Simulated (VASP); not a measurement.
# ZnO (P6_3mc) in VASP: further runs

ZnO is run at these levels: PBE, LDA; tasks: single point, relaxation of the atoms.

All numbers are computed with VASP 6.6.1; they aren't measurements. Logs are shortened: lines on timing, memory, paths and dates and some standing lists are left out, and cuts for length are marked.

**1. The cell of the first run**

It takes space group P6_3mc (No. 186, hexagonal). Conventional cell: a = 3.270 Å, b = 3.270 Å, c = 5.207 Å, α = 90.00°, β = 90.00°, γ = 120.00°. Within 2.6 Å of Zn (site symmetry 3m) lie 4 O at 1.98 to 1.99 Å. O (site symmetry 3m) has 4 Zn at 1.98 to 1.99 Å within 2.6 Å.

**2. Single point, PBE**

INCAR reads:

```
  PREC = Accurate
  ENCUT = 520
  EDIFF = 1E-7
  ISMEAR = 0
  SIGMA = 0.05
  LREAL = F
  LASPH = T
  NELM = 80
  ALGO = Normal
  ISIF = 2
  LWAVE = F
  LCHARG = F
  GGA = PE
  NBANDS = 26
```

KPOINTS reads:

```
Automatic mesh
0
Gamma
  8 8 5
```

POSCAR reads:

```
ZnO
1.0
    3.2695000013      0.0000000000      0.0000000000
   -1.6347500007      2.8314700588      0.0000000000
    0.0000000000      0.0000000000      5.2070000000
Zn O
2 2
Direct
    0.3333333333      0.6666666667     -0.0002850939
    0.6666666667      0.3333333333      0.4997149061
    0.3333333333      0.6666666667      0.3822850939
    0.6666666667      0.3333333333      0.8822850939
```

Potentials or basis: VASP PAW PBE potentials, release 64 (Zn, O).

Run with:

```bash
$ cat potpaw_PBE.64/Zn/POTCAR potpaw_PBE.64/O/POTCAR > POTCAR
$ mpirun -np 1 vasp_std > vasp.out
```

OUTCAR:

```text
PREC = Accurate
   ENCUT = 520
   EDIFF = 1E-7
   ISMEAR = 0
   LREAL = F
   LASPH = T
   NELM = 80
   ISIF = 2
   GGA = PE

 ion  position               nearest neighbor table
   1  0.333  0.667  1.000-   4 1.98   4 1.98   4 1.98   3 1.99
   2  0.667  0.333  0.500-   3 1.98   3 1.98   3 1.98   4 1.99
   3  0.333  0.667  0.382-   2 1.98   2 1.98   2 1.98   1 1.99
   4  0.667  0.333  0.882-   1 1.98   1 1.98   1 1.98   2 1.99

  LATTYP: Found a hexagonal cell.
 ALAT       =     3.2695000013
 C/A-ratio  =     1.5925982560

  Lattice vectors:

 A1 = (   3.2695000013,   0.0000000000,   0.0000000000)
 A2 = (  -1.6347500007,   2.8314700588,   0.0000000000)
 A3 = (   0.0000000000,   0.0000000000,   5.2070000000)

Analysis of symmetry for initial positions (statically):
=====================================================================
 Subroutine PRICEL returns:
 Original cell was already a primitive cell.

 Routine SETGRP: Setting up the symmetry group for a
 hexagonal supercell.

 Subroutine GETGRP returns: Found 12 space group operations
 (whereof  6 operations were pure point group operations)
 out of a pool of 24 trial point group operations.

The static configuration has the point symmetry C_3v.
 The point group associated with its full space group is C_6v.

Analysis of symmetry for dynamics (positions and initial velocities):
=====================================================================
 Subroutine PRICEL returns:
 Original cell was already a primitive cell.

 Routine SETGRP: Setting up the symmetry group for a
 hexagonal supercell.

 Subroutine GETGRP returns: Found 12 space group operations
 (whereof  6 operations were pure point group operations)
 out of a pool of 24 trial point group operations.

The dynamic configuration has the point symmetry C_3v.
 The point group associated with its full space group is C_6v.

 Subroutine INISYM returns: Found 12 space group operations
 (whereof  6 operations are pure point group operations),
 and found     1 'primitive' translations

----------------------------------------------------------------------------------------

                                     Primitive cell

  volume of cell :      48.2038

  direct lattice vectors                    reciprocal lattice vectors
     3.269500001  0.000000000  0.000000000     0.305857165  0.176586716  0.000000000
    -1.634750001  2.831470059  0.000000000     0.000000000  0.353173433  0.000000000
     0.000000000  0.000000000  5.207000000     0.000000000  0.000000000  0.192049165

  length of vectors
     3.269500001  3.269500001  5.207000000     0.353173433  0.353173433  0.192049165

  position of ions in fractional coordinates (direct lattice)
     0.333333333  0.666666667  0.999714906
     0.666666667  0.333333333  0.499714906
     0.333333333  0.666666667  0.382285094
     0.666666667  0.333333333  0.882285094

  ion indices of the primitive-cell ions
   primitive index   ion index
                 1           1
                 2           2
                 3           3
                 4           4

----------------------------------------------------------------------------------------

 KPOINTS: Automatic mesh

Automatic generation of k-mesh.
 Grid dimensions read from file:
 generate k-points for:    8    8    5

 Generating k-lattice:

  Cartesian coordinates                     Fractional coordinates (reciprocal lattice)
     0.038232146  0.022073340  0.000000000     0.125000000  0.000000000  0.000000000
     0.000000000  0.044146679  0.000000000     0.000000000  0.125000000  0.000000000
     0.000000000  0.000000000  0.038409833     0.000000000  0.000000000  0.200000000

  Length of vectors
     0.044146679  0.044146679  0.038409833

  Shift w.r.t. Gamma in fractional coordinates (k-lattice)
     0.000000000  0.000000000  0.000000000

 Subroutine IBZKPT returns following result:
 ===========================================

 Found     30 irreducible k-points:

 Following reciprocal coordinates:
            Coordinates               Weight
  0.000000  0.000000  0.000000      1.000000
  0.125000  0.000000  0.000000      6.000000
  0.250000  0.000000  0.000000      6.000000
  0.375000 -0.000000  0.000000      6.000000
  0.500000  0.000000  0.000000      3.000000
  0.125000  0.125000  0.000000      6.000000
[... 16 lines left out ...]
  0.250000  0.000000  0.400000     12.000000
  0.375000 -0.000000  0.400000     12.000000
 [... further k-points ...]
   k-points           NKPTS =     30   k-points in BZ     NKDIM =     30   number of bands    NBANDS=     26
   number of dos      NEDOS =    301   number of ions     NIONS =      4
   total plane-waves  NPLWV =  23040
   dimension x,y,z NGX =    24 NGY =   24 NGZ =   40
   dimension x,y,z NGXF=    48 NGYF=   48 NGZF=   80
   ions per type =               2   2
   NGX,Y,Z   is equivalent  to a cutoff of  12.20, 12.20, 12.77 a.u.
   NGXF,Y,Z  is equivalent  to a cutoff of  24.41, 24.41, 25.54 a.u.
 SYSTEM =  unknown system
   PREC   = accura    normal or accurate (medium, high low for compatibility)
   ISTART =      0    job   : 0-new  1-cont  2-samecut
   ICHARG =      2    charge: 1-file 2-atom 10-const
   ISPIN  =      1    spin polarized calculation?
   LNONCOLLINEAR =      F non collinear calculations
   LSORBIT =      F    spin-orbit coupling
   LASPH  =      T    aspherical Exc in radial PAW
   ENCUT  =  520.0 eV  38.22 Ry    6.18 a.u.   6.08  6.08  9.68*2*pi/ulx,y,z
   NELM   =     80;   NELMIN=  2; NELMDL= -5     # of ELM steps
   EDIFF  = 0.1E-06   stopping-criterion for ELM
   LREAL  =      F    real-space projection
   EDIFFG = 0.1E-05   stopping-criterion for IOM
   NSW    =      0    number of steps for IOM
   IBRION =     -1    ionic relax: 0-MD 1-quasi-New 2-CG
   NFREE  =      0    steps in history (QN), initial steepest desc. (CG)
   ISIF   =      2    stress and relaxation
   ISYM   =      2    0-nonsym 1-usesym 2-fastsym
   POTIM  = 0.5000    time-step for ionic-motion
   TEBEG  =    0.0;   TEEND  =   0.0 temperature during run
   PSTRESS=    0.0 pullay stress
   NELECT =      36.0000    total number of electrons
   NUPDOWN=      -1.0000    fix difference up-down
   EMIN   =  10.00;   EMAX   =-10.00  energy-range for DOS
   EFERMI =   0.00;   METHOD = LEGACY
   ISMEAR =     0;   SIGMA  =   0.05  broadening in eV -4-tet -1-fermi 0-gaus
   EFERMI_NEDOS =   21; number of points for ismear=-14 and -15
   IALGO  =     38    algorithm
   IMIX   =      4    mixing-type and parameters
     AMIX     =   0.40;   BMIX     =  1.00
     AMIX_MAG =   1.60;   BMIX_MAG =  1.00
  volume/ion in A,a.u.               =      12.05        81.32
  Fermi-wavevector in a.u.,A,eV,Ry     =   1.485304  2.806818 30.016196  2.206128
  Thomas-Fermi vector in A             =   2.598733
   LORBIT       =      0    0 simple, 1 ext, 2 COOP (PROOUT), +10 PAW based schemes
   GGA     = PE    functional components
   LHFCALC =     F    Hartree Fock is set to
   AEXX    =    0.0000 exact exchange contribution
   IVDW    =     0    specifies the selected vdW correction
   LEPSILON=     F    determine dielectric tensor
   LRPA    =     F    only Hartree local field effects (RPA)
 non-spin polarized calculation
 Gauss-broadening in eV      SIGMA  =   0.05
  energy-cutoff  :      520.00
  volume of cell :       48.20
 maximum number of plane-waves:      1315
   NGX = 13   NGY = 13   NGZ = 19

 number of electron      36.0000010 magnetization

 Free energy of the ion-electron system (eV)
  ---------------------------------------------------
  ext. energy  EPLUGINS =         0.00000000
  ---------------------------------------------------
  free energy    TOTEN  =       -17.84098019 eV

  energy without entropy =      -17.84098019  energy(sigma->0) =      -17.84098019

 E-fermi :   1.3114     XC(G=0): -10.8436

 val. band max:        1.0863430938   @ k =   0.0000   0.0000   0.0000
 cond. band min:       1.8634183794   @ k =   0.0000   0.0000   0.0000
 fundamental gap:      0.7770752855
 Fermi energy:         1.3113632852

 k-point     1 :       0.0000    0.0000    0.0000
  band No.  band energies     occupation
      1     -16.8986      2.00000
      2     -16.1804      2.00000
      3      -4.5523      2.00000
      4      -4.5523      2.00000
      5      -4.4639      2.00000
      6      -4.4055      2.00000
[... 18 lines left out ...]
     25      15.0745      0.00000
     26      15.2216      0.00000

 k-point     2 :       0.1250    0.0000    0.0000
  band No.  band energies     occupation
      1     -16.8168      2.00000
      2     -16.1458      2.00000
      3      -4.6401      2.00000
      4      -4.5029      2.00000
      5      -4.4244      2.00000
      6      -4.3784      2.00000
[... 18 lines left out ...]
     25      15.2543      0.00000
     26      15.3245      0.00000

 k-point     3 :       0.2500    0.0000    0.0000
  band No.  band energies     occupation
      1     -16.6054      2.00000
      2     -16.0691      2.00000
      3      -4.7906      2.00000
      4      -4.4534      2.00000
      5      -4.3942      2.00000
      6      -4.2544      2.00000
[... 18 lines left out ...]
     25      14.3307      0.00000
     26      15.1874      0.00000

 k-point     4 :       0.3750   -0.0000    0.0000
  band No.  band energies     occupation
      1     -16.3613      2.00000
      2     -16.0151      2.00000
      3      -4.8243      2.00000
      4      -4.5059      2.00000
      5      -4.3108      2.00000
      6      -4.0573      2.00000
[... 18 lines left out ...]
     25      14.4036      0.00000
     26      15.0830      0.00000
[... 496 lines left out ...]
      1     -16.5908      2.00000
      2     -16.3834      2.00000
      3      -4.7688      2.00000
      4      -4.7530      2.00000
      5      -4.4565      2.00000
      6      -4.4451      2.00000
[... 18 lines left out ...]
     25      14.0986      0.00000
     26      14.4402      0.00000

 k-point    23 :       0.2500    0.0000    0.4000
  band No.  band energies     occupation
      1     -16.4203      2.00000
      2     -16.2542      2.00000
      3      -4.8930      2.00000
      4      -4.8284      2.00000
      5      -4.3199      2.00000
      6      -4.3059      2.00000
[... 18 lines left out ...]
     25      14.4062      0.00000
     26      14.6460      0.00000

 k-point    24 :       0.3750   -0.0000    0.4000
  band No.  band energies     occupation
      1     -16.2358      2.00000
      2     -16.1284      2.00000
      3      -4.9457      2.00000
      4      -4.8750      2.00000
      5      -4.1898      2.00000
      6      -4.1259      2.00000
[... 18 lines left out ...]
     25      14.5621      0.00000
     26      14.7764      0.00000

 [... further k-points ...]

------------------------ aborting loop because EDIFF is reached ----------------------------------------

  FORCE on cell =-STRESS in cart. coord.  units (eV):
  Direction    XX          YY          ZZ          XY          YZ          ZX
  --------------------------------------------------------------------------------------
  -------------------------------------------------------------------------------------
  Total        1.0693435      1.0693435      1.4715810     -0.0000000      0.0000000      0.0000000
  in kB       35.5424152     35.5424152     48.9118253     -0.0000000      0.0000000      0.0000000
  external PRESSURE =      39.9988852 kB  Pullay stress =       0.0000000 kB

 VOLUME and BASIS-vectors are now :
 -----------------------------------------------------------------------------
  energy-cutoff  :      520.00
  volume of cell :       48.20
      direct lattice vectors                 reciprocal lattice vectors
     3.269500001  0.000000000  0.000000000     0.305857165  0.176586716  0.000000000
    -1.634750001  2.831470059  0.000000000     0.000000000  0.353173433  0.000000000
     0.000000000  0.000000000  5.207000000     0.000000000  0.000000000  0.192049165

 POSITION                                       TOTAL-FORCE (eV/Angst)
 -----------------------------------------------------------------------------------
     -0.00000      1.88765      5.20552         0.000000      0.000000     -0.001818
      1.63475      0.94382      2.60202        -0.000000     -0.000000     -0.001818
     -0.00000      1.88765      1.99056        -0.000000      0.000000      0.001818
      1.63475      0.94382      4.59406        -0.000000     -0.000000      0.001818
 -----------------------------------------------------------------------------------
    total drift:                               -0.000001     -0.000001     -0.000713

  FREE ENERGIE OF THE ION-ELECTRON SYSTEM (eV)
  ---------------------------------------------------
  free  energy   TOTEN  =       -17.8409801903 eV

  energy  without entropy=      -17.8409801903  energy(sigma->0) =      -17.84098019
```

It took 27 s on 1 thread of Intel Xeon Platinum 8259CL at 2.50GHz (Skylake/Cascade Lake), shared host; peak memory 0.17 GiB.

Results:

```yaml
Free_energy: -17.8410 eV
Pressure: 4.0 GPa
Band_gap_on_the_k_mesh: 0.78 eV
```

Stress tensor (GPa, compression positive):
```
3.55 0.00 0.00
0.00 3.55 0.00
0.00 0.00 4.89
```

Levels at points of the mesh, in eV from the valence-band top:
| k point | band 15 | band 16 | band 17 | band 18 | band 19 | band 20 | band 21 | band 22 |
| --- | --- | --- | --- | --- | --- | --- | --- | --- |
| (0.00, 0.00, 0.00) | -0.78 | -0.08 | 0.00 | 0.00 | 0.78 | 5.13 | 8.26 | 12.73 |
| (0.50, 0.00, 0.00) | -2.77 | -2.25 | -1.24 | -0.84 | 5.72 | 6.84 | 7.67 | 8.36 |

Caveat: the cell stands under pressure; semilocal functionals underestimate gaps, and a narrow one can read as zero.

**3. Relaxation of the atoms, PBE**

INCAR reads:

```
PREC = Accurate ; ENCUT = 520
EDIFF = 1E-6 ; ISMEAR = 0
SIGMA = 0.05 ; LREAL = F
LASPH = T ; NELM = 80
ALGO = Normal ; ISIF = 2
LWAVE = F ; LCHARG = F
GGA = PE ; IBRION = 2
NSW = 80 ; EDIFFG = -0.003
```

KPOINTS is that of step 2.

POSCAR reads:

```
ZnO
1.0
    3.2695000000      0.0000000000      0.0000000000
   -1.6347500000      2.8314700600      0.0000000000
    0.0000000000      0.0000000000      5.2070000000
Zn O
2 2
Direct
    0.3333333333      0.6666666667      0.0000000000
    0.6666666667      0.3333333333      0.5000000000
    0.3333333333      0.6666666667      0.3820000000
    0.6666666667      0.3333333333      0.8820000000
```

Potentials or basis: VASP PAW PBE potentials, release 64 (Zn, O).

Run with:

```bash
$ cat potpaw_PBE.64/Zn/POTCAR potpaw_PBE.64/O/POTCAR > POTCAR
$ mpirun -np 1 vasp_std > vasp.out
```

Run time: 36 s. Hardware: 1 thread of Intel Xeon Platinum 8259CL at 2.50GHz (Skylake/Cascade Lake), shared host; peak memory 0.17 GiB.

The run converged. Its results:

```yaml
Free_energy: -17.8410 eV
Energy_gained_by_relaxing: 0.0 meV/atom
Ionic_steps: 3
Pressure_after_relaxing: 4.0 GPa
Band_gap_on_the_k_mesh: 0.78 eV
```

Stress tensor (GPa, compression positive):
```
3.59 0.00 0.00
0.00 3.59 0.00
0.00 0.00 4.90
```

Final structure:
```cif
data_structure
_symmetry_space_group_name_H-M 'P 1'
_symmetry_Int_Tables_number 1
_cell_length_a 3.2695
_cell_length_b 3.2695
_cell_length_c 5.2070
_cell_angle_alpha 90.000
_cell_angle_beta 90.000
_cell_angle_gamma 120.000
_cell_volume 48.20
loop_
_atom_site_label
_atom_site_type_symbol
_atom_site_fract_x
_atom_site_fract_y
_atom_site_fract_z
_atom_site_occupancy
Zn1 Zn 0.33333 0.66667 0.99969 1
Zn2 Zn 0.66667 0.33333 0.49969 1
O1 O 0.33333 0.66667 0.38231 1
O2 O 0.66667 0.33333 0.88231 1
```

Levels at points of the mesh, in eV from the valence-band top:
```csv
k point,band 14,band 15,band 16,band 17,band 18,band 19,band 20,band 21,band 22
"(0.00, 0.00, 0.00)",-0.78,-0.78,-0.08,0.00,0.00,0.78,5.13,8.26,12.73
"(0.50, 0.00, 0.00)",-3.53,-2.77,-2.25,-1.24,-0.84,5.72,6.84,7.67,8.36
```

Caveat: semilocal functionals underestimate gaps, and a narrow one can read as zero.

**4. Single point, PBE**

INCAR reads:

```
PREC = Accurate
ENCUT = 600
EDIFF = 1E-6
ISMEAR = 0
SIGMA = 0.03
LREAL = False
LASPH = True
NELM = 120
ALGO = Normal
ISIF = 2
LWAVE = False
LCHARG = False
GGA = PE
NBANDS = 26
GGA_COMPAT = False
```

KPOINTS reads:

```
regular mesh
0
Gamma
  8 8 5
```

POSCAR reads:

```
ZnO
1.0
    3.2695000013      0.0000000000      0.0000000000
   -1.6347500007      2.8314700588      0.0000000000
    0.0000000000      0.0000000000      5.2070000000
Zn O
2 2
Direct
    0.3333333333      0.6666666667     -0.0002850939
    0.6666666667      0.3333333333      0.4997149061
    0.3333333333      0.6666666667      0.3822850939
    0.6666666667      0.3333333333      0.8822850939
```

Run with:

```bash
$ cat potpaw_PBE.64/Zn/POTCAR potpaw_PBE.64/O/POTCAR > POTCAR
$ mpirun -np 1 vasp_std > vasp.out
```

Run time: 85 s. Hardware: 1 thread of Intel Xeon 8481C, shared host; peak memory 0.19 GiB.

The run converged. Its results:

* Free energy: -17.8449 eV
* Pressure: 3.9 GPa
* Band gap on the k mesh: 0.78 eV

Stress tensor (GPa, compression positive):
```
3.44 0.00 0.00
0.00 3.44 0.00
0.00 0.00 4.76
```

Levels at points of the mesh, in eV from the valence-band top:
```
           k point  band 16  band 17  band 18  band 19  band 20  band 21
(0.00, 0.00, 0.00)    -0.08     0.00     0.00     0.78     5.13     8.26
(0.50, 0.00, 0.00)    -2.25    -1.24    -0.84     5.72     6.84     7.67
```

Caveat: the cell stands under pressure; semilocal functionals underestimate gaps, and a narrow one can read as zero.

**5. Single point, LDA**

INCAR reads:

```
SYSTEM = ZnO
ALGO = Normal
EDIFF = 1E-6
ENCUT = 600
GGA = CA
GGA_COMPAT = .FALSE.
ISIF = 2
ISMEAR = 0
LASPH = .TRUE.
LCHARG = .FALSE.
LREAL = .FALSE.
LWAVE = .FALSE.
NBANDS = 26
NELM = 120
PREC = Accurate
SIGMA = 0.05
```

KPOINTS reads:

```
k-points
0
G
  8 8 5
  0 0 0
```

POSCAR reads:

```
ZnO
1.0
    3.2695000013      0.0000000000      0.0000000000
   -1.6347500007      2.8314700588      0.0000000000
    0.0000000000      0.0000000000      5.2070000000
Zn O
2 2
Direct
    0.3333333333      0.6666666667      0.0000000000
    0.6666666667      0.3333333333      0.5000000000
    0.3333333333      0.6666666667      0.3820000000
    0.6666666667      0.3333333333      0.8820000000
```

Potentials or basis: VASP PAW LDA potentials, release 64 (Zn, O).

Run with:

```bash
$ cat potpaw_LDA.64/Zn/POTCAR potpaw_LDA.64/O/POTCAR > POTCAR
$ mpirun -np 1 vasp_std > vasp.out
```

It took 76 s on 1 thread of Intel Xeon 8481C, shared host; peak memory 0.17 GiB.

The run converged. Its results:

```yaml
Free_energy: -21.0991 eV
Pressure: -7.9 GPa
Band_gap_on_the_k_mesh: 0.73 eV
```

Stress tensor (GPa, compression positive):
```
-8.54  0.00  0.00
 0.00 -8.54  0.00
 0.00  0.00 -6.71
```

Levels at points of the mesh, in eV from the valence-band top:
| k point | band 15 | band 16 | band 17 | band 18 | band 19 | band 20 | band 21 | band 22 |
| --- | --- | --- | --- | --- | --- | --- | --- | --- |
| (0.00, 0.00, 0.00) | -0.80 | -0.07 | 0.00 | 0.00 | 0.73 | 5.01 | 8.13 | 12.52 |
| (0.50, 0.00, 0.00) | -2.82 | -2.27 | -1.26 | -0.84 | 5.62 | 6.68 | 7.50 | 8.22 |

Caveat: the cell stands under tension; semilocal functionals underestimate gaps, and a narrow one can read as zero.

**6. Summary**

| task | level | potentials or basis | cell | cutoff (eV) | smearing | gap on the mesh (eV) | pressure (GPa) |
| --- | --- | --- | --- | --- | --- | --- | --- |
| single point | PBE | VASP PAW PBE potentials, release 64 (Zn, O) | as given, atomic positions A | 520 | gaussian 0.05 eV | 0.78 | 4.0 |
| relaxation of the atoms | PBE | VASP PAW PBE potentials, release 64 (Zn, O) | atoms relaxed, atomic positions B | 520 | gaussian 0.05 eV | 0.78 | 4.0 |
| single point | PBE | VASP PAW PBE potentials, release 64 (Zn, O) | as given, atomic positions A | 600 | gaussian 0.03 eV | 0.78 | 3.9 |
| single point | LDA | VASP PAW LDA potentials, release 64 (Zn, O) | as given, atomic positions B | 600 | gaussian 0.05 eV | 0.73 | -7.9 |

Alike in all rows: no spin polarisation; k mesh 8 × 8 × 5.

Caveats: semilocal functionals underestimate gaps, and a narrow one can read as zero; the cell stands under pressure (at least some runs); the cell stands under tension (at least some runs).

Absolute energies hang on the potentials; compare differences alone.
